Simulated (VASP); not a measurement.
Write the native input for VASP 6.6.1 that does the following.

```yaml
Task: single point
Functional: RPBE
Potentials_or_basis: VASP PAW PBE potentials, release 64 (Ge_d)
Cutoff: 500 eV
k_mesh: 18 × 18 × 18
Occupations: fermi-dirac, width 0.1 eV
Spin: no spin polarisation
Dipole_correction: no
Further_INCAR_settings: ALGO = Normal; EDIFF = 1e-06; NBANDS = 13
```

The structure of Ge lies in POSCAR:

```
Ge
1.0
   -1.3502755144      1.3502755144      1.3502755144
    1.3502755144     -1.3502755144      1.3502755144
    1.3502755144      1.3502755144     -1.3502755144
Ge
1
Direct
    0.0000000000      0.0000000000      0.0000000000
```

This isn't the form of Ge at room conditions, which is diamond.

One way to write it, as run:

INCAR

```
SYSTEM = Ge
PREC = Accurate ; ENCUT = 500
EDIFF = 1E-6 ; ISMEAR = -1
SIGMA = 0.1 ; LREAL = .False.
LASPH = .True. ; NELM = 120
ALGO = Normal ; ISIF = 2
LWAVE = .False. ; LCHARG = .False.
GGA = RP ; NBANDS = 13
GGA_COMPAT = .False.
```

KPOINTS

```
Automatic mesh
0
Gamma
  18 18 18
  0 0 0
```

Potentials or basis: VASP PAW PBE potentials, release 64 (Ge_d).

Command:

```sh
$ cat potpaw_PBE.64/Ge_d/POTCAR > POTCAR
$ mpirun -np 1 vasp_std > vasp.out
```

It gave:

* Pressure: 204.9 GPa
* Band gap on the k mesh: zero (bands 7 and 8 overlap by 24.22 eV)

Caveat: the cell stands under pressure; the PAW data sets were made with another functional, which shifts forces and pressure a little.

Run time: 26 s on 1 thread of Intel Xeon 8481C, on a shared host, peak memory 0.13 GiB.
